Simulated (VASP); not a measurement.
# BaAl2B4 (P6/mmm) in VASP: further runs, part 2 of 2

VASP 6.6.1.

## 3. Relaxation of cell and atoms, PBE

This run uses another cell than the first one, of 13.64 Å³/atom.

Input file INCAR:

```
SYSTEM = BaAl2B4
PREC = Accurate ; ENCUT = 1230
EDIFF = 1E-7 ; ISMEAR = 0
SIGMA = 0.1 ; LREAL = .FALSE.
LASPH = .TRUE. ; NELM = 120
ALGO = Normal ; ISIF = 3
LWAVE = .FALSE. ; LCHARG = .FALSE.
GGA = PE ; IBRION = 2
NSW = 90 ; EDIFFG = -0.04
GGA_COMPAT = .FALSE. ; NELMIN = 4
```

Input file KPOINTS:

```
Automatic mesh
0
G
  6 6 4
  0 0 0
```

Input file POSCAR:

```
BaAl2B4
1.0
    3.9558352900      0.0000000000      0.0000000000
   -1.9779176500      3.4258538600      0.0000000000
    0.0000000000      0.0000000000      7.0478297200
Ba Al B
1 2 4
Direct
    0.0000000000      0.0000000000      0.0000000000
    0.0000000000      0.0000000000      0.6540345700
    0.0000000000      0.0000000000      0.3459654300
    0.3333333300      0.6666666700      0.9271265000
    0.6666666700      0.3333333300      0.9271265000
    0.6666666700      0.3333333300      0.0728735000
    0.3333333300      0.6666666700      0.0728735000
```

Potentials or basis: VASP PAW PBE potentials, release 64 (Ba_sv, Al, B_h).

Started as:

```
> cat potpaw_PBE.64/Ba_sv/POTCAR potpaw_PBE.64/Al/POTCAR potpaw_PBE.64/B_h/POTCAR > POTCAR
> mpirun -np 1 vasp_std > vasp.out
```

OUTCAR:

```text
SYSTEM = BaAl2B4
   PREC = Accurate
   ENCUT = 1230
   EDIFF = 1E-7
   ISMEAR = 0
   LREAL = .FALSE.
   LASPH = .TRUE.
   NELM = 120
   ISIF = 3
   GGA = PE
   IBRION = 2
   NSW = 90
   EDIFFG = -0.04
   NELMIN = 4

 ion  position               nearest neighbor table
   1  0.000  0.000  0.000-   4 2.34   5 2.34   6 2.34   7 2.34   5 2.34   6 2.34   4 2.34   7 2.34
                             5 2.34   6 2.34   4 2.34   7 2.34   2 2.44   3 2.44
   2  0.000  0.000  0.654-   3 2.17   1 2.44
   3  0.000  0.000  0.346-   2 2.17   1 2.44
   4  0.333  0.667  0.927-   7 1.03   1 2.34   1 2.34   1 2.34
   5  0.667  0.333  0.927-   6 1.03   1 2.34   1 2.34   1 2.34
   6  0.667  0.333  0.073-   5 1.03   1 2.34   1 2.34   1 2.34
   7  0.333  0.667  0.073-   4 1.03   1 2.34   1 2.34   1 2.34

  LATTYP: Found a hexagonal cell.
 ALAT       =     3.9558352900
 C/A-ratio  =     1.7816287088

  Lattice vectors:

 A1 = (   3.9558352900,   0.0000000000,   0.0000000000)
 A2 = (  -1.9779176500,   3.4258538600,   0.0000000000)
 A3 = (   0.0000000000,   0.0000000000,   7.0478297200)

Analysis of symmetry for initial positions (statically):
=====================================================================
 Subroutine PRICEL returns:
[... 173 lines left out ...]
 Free energy of the ion-electron system (eV)
  ---------------------------------------------------
  ext. energy  EPLUGINS =         0.00000000
  ---------------------------------------------------
  free energy    TOTEN  =         4.77002975 eV

  energy without entropy =        4.79396009  energy(sigma->0) =        4.78199492

------------------------ aborting loop because EDIFF is reached ----------------------------------------

  FORCE on cell =-STRESS in cart. coord.  units (eV):
  Direction    XX          YY          ZZ          XY          YZ          ZX
  --------------------------------------------------------------------------------------
  -------------------------------------------------------------------------------------
  Total       27.4526285     27.4526286    138.9053471     -0.0000000      0.0000000      0.0000000
  in kB      460.5025925    460.5025941   2330.0600325     -0.0000007      0.0000000      0.0000000
  external PRESSURE =    1083.6884064 kB  Pullay stress =       0.0000000 kB
[... 991 lines left out ...]
      5      -2.9458      2.00000
      6      -2.9457      2.00000
[... 10 lines left out ...]
     17       6.8241      0.00000
     18       6.8241      0.00000

[... ionic steps 4 to 22 ...]

--------------------------------------- Ionic step       23  -------------------------------------------

 number of electron      27.9999999 magnetization

------------------------ aborting loop because EDIFF is reached ----------------------------------------
[... 77 lines left out ...]
--------------------------------------- Ionic step       25  -------------------------------------------

 number of electron      28.0000000 magnetization

 Free energy of the ion-electron system (eV)
  ---------------------------------------------------
  ext. energy  EPLUGINS =         0.00000000
  ---------------------------------------------------
  free energy    TOTEN  =       -35.65146900 eV

  energy without entropy =      -35.63861766  energy(sigma->0) =      -35.64504333

 E-fermi :   7.0548     XC(G=0): -10.7714

 val. band max:        7.0178511974   @ k =   0.3333   0.1667   0.2500
 cond. band min:       7.1009746548   @ k =   0.5000  -0.0000   0.2500
 fundamental gap:      0.0831234575
 Fermi energy:         7.0547901107
[... 473 lines left out ...]
  FREE ENERGIE OF THE ION-ELECTRON SYSTEM (eV)
  ---------------------------------------------------
  free  energy   TOTEN  =       -35.6514690000 eV

  energy  without entropy=      -35.6386176629  energy(sigma->0) =      -35.64504333

 reached required accuracy - stopping structural energy minimisation
```

OSZICAR:

```text
N       E                     dE             d eps       ncg     rms          rms(c)
DAV:   1     0.254719720359E+03    0.25472E+03   -0.21133E+04   756   0.274E+03
DAV:   2     0.360634279238E+01   -0.25111E+03   -0.24324E+03  1028   0.330E+02
DAV:   3    -0.245309762790E+02   -0.28137E+02   -0.27316E+02  1006   0.112E+02
DAV:   4    -0.260047973406E+02   -0.14738E+01   -0.14256E+01  1096   0.255E+01
[... 347 lines left out ...]
DAV:   6    -0.356514691369E+02    0.16474E-05   -0.31804E-05   980   0.377E-02    0.714E-03
DAV:   7    -0.356514689316E+02    0.20527E-06   -0.56686E-06   904   0.154E-02    0.327E-03
DAV:   8    -0.356514688251E+02    0.10648E-06   -0.76549E-07   870   0.735E-03    0.995E-04
DAV:   9    -0.356514689717E+02   -0.14658E-06   -0.12699E-07   640   0.349E-03    0.293E-04
DAV:  10    -0.356514690000E+02   -0.28262E-07   -0.18175E-08   394   0.112E-03
  25 F= -.35651469E+02 E0= -.35645043E+02  d E =-.194314E-01
```

CONTCAR:

```text
BaAl2B4
   1.00000000000000
     3.1969383345755187    0.0000000012343742    0.0000000000000000
    -1.5984691702595473    2.7686298136164385   -0.0000000000000000
     0.0000000000000000   -0.0000000000000000   10.3072620548358582
  Ba              Al              B
     1     2     4
Direct
     0.0000000000000000    0.0000000000000000    0.0000000000000000
     0.0000000000000000    0.0000000000000000    0.6249004745058777
     0.0000000000000000    0.0000000000000000    0.3750995254941223
     0.3333333300000021    0.6666666699999979    0.7584983187536000
     0.6666666699999979    0.3333333300000021    0.7584983187536000
     0.6666666699999979    0.3333333300000021    0.2415016812464000
     0.3333333300000021    0.6666666699999979    0.2415016812463998

  0.00000000E+00  0.00000000E+00  0.00000000E+00
  0.00000000E+00  0.00000000E+00  0.00000000E+00
  0.00000000E+00  0.00000000E+00  0.00000000E+00
  0.00000000E+00  0.00000000E+00  0.00000000E+00
  0.00000000E+00  0.00000000E+00  0.00000000E+00
  0.00000000E+00  0.00000000E+00  0.00000000E+00
  0.00000000E+00  0.00000000E+00  0.00000000E+00
```

Run time: 27 min. Hardware: 1 thread of Intel Xeon 6975P-C (Granite Rapids), shared host; peak memory 0.65 GiB.

Results:

* Free energy: -35.6515 eV
* Relaxed volume: 13.03 Å³/atom
* Relaxed cell: a = 3.197 Å, b = 3.197 Å, c = 10.307 Å, α = 90.00°, β = 90.00°, γ = 120.00°
* Space group after relaxing (to 0.1 Å): P6/mmm (No. 191)
* Pressure after relaxing: -0.2 GPa
* Largest force after relaxing: 0.020 eV/Å
* Band gap on the k mesh: zero (bands 14 and 15 overlap by 2.63 eV)

Forces in eV/Å, atoms in the order of the input:
```
Ba   0.000  0.000  0.000
Al   0.000  0.000 -0.016
Al   0.000  0.000  0.016
B    0.000  0.000 -0.020
B    0.000  0.000 -0.020
B    0.000  0.000  0.020
B    0.000  0.000  0.020
```

Final structure:
```
Ba Al B
1.0
     3.19694    0.00000    0.00000
    -1.59847    2.76863    0.00000
     0.00000    0.00000   10.30726
Ba Al B
1 2 4
Cartesian
  0.0000 0.0000 0.0000
  0.0000 0.0000 6.4410
  0.0000 0.0000 3.8662
  0.0000 1.8458 7.8180
  1.5985 0.9229 7.8180
  1.5985 0.9229 2.4892
  0.0000 1.8458 2.4892
```

Caveat: a cell axis changed by over 15 % at a fixed basis, so the end point is rough; spin-orbit coupling is left out, which moves the levels of the heavy elements.

The gap in the log of VASP goes by the Fermi energy; the results here count the filled bands.